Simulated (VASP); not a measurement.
Wanted: the native input for a VASP 6.6.1 run.

```yaml
Task: single point
Functional: PBEsol
Potentials_or_basis: VASP PAW PBE potentials, release 64 (In_d, As)
Cutoff: 500 eV
k_mesh: 10 × 10 × 4
Occupations: gaussian, width 0.02 eV
Spin: no spin polarisation
Dipole_correction: no
Further_INCAR_settings: ALGO = Normal; EDIFF = 1e-06; NBANDS = 36
```

The structure of InAs lies in POSCAR:

```
InAs
1.0
    4.3047361148      0.0000000000      0.0000000000
   -2.1523680574      3.7280108320      0.0000000000
    0.0000000000      0.0000000000     10.5426224646
In As
3 3
Direct
    0.0000000000      0.0000000000     -0.0000133042
    0.6666666667      0.3333333333      0.3333200292
    0.3333333333      0.6666666667      0.6666533625
    0.0000000000      0.0000000000      0.2500133042
    0.6666666667      0.3333333333      0.5833466375
    0.3333333333      0.6666666667      0.9166799708
```

These files were run (other wordings do the same):

INCAR

```
PREC     = Accurate       # precision mode
ENCUT    = 500            # plane-wave cutoff, eV
EDIFF    = 1E-6           # SCF threshold, eV
ISMEAR   = 0              # smearing method
SIGMA    = 0.02           # smearing width, eV
LREAL    = F              # projectors in reciprocal space
LASPH    = T              # aspherical terms in the spheres
NELM     = 120            # most SCF steps
ALGO     = Normal         # electronic algorithm
ISIF     = 2              # what is computed and relaxed
LWAVE    = F              # write WAVECAR
LCHARG   = F              # write CHGCAR
GGA      = PS             # functional
NBANDS   = 36             # bands
GGA_COMPAT= F
```

KPOINTS

```
regular mesh
0
Gamma
  10 10 4
```

Potentials or basis: VASP PAW PBE potentials, release 64 (In_d, As).

Run with:

```console
$ cat potpaw_PBE.64/In_d/POTCAR potpaw_PBE.64/As/POTCAR > POTCAR
$ mpirun -np 1 vasp_std > vasp.out
```

Results of the run:

```yaml
Pressure: 0.1 GPa
Band_gap_on_the_k_mesh: zero (filled and empty bands touch)
```

Caveat: semilocal functionals underestimate gaps, and a narrow one can read as zero; the PAW data sets were made with another functional, which shifts forces and pressure a little; spin-orbit coupling is left out, which moves the levels of the heavy elements.

Run time: 6.9 min on 1 thread of Oxide Virtual Turin-like Processor, with other jobs on the host, peak memory 0.38 GiB.
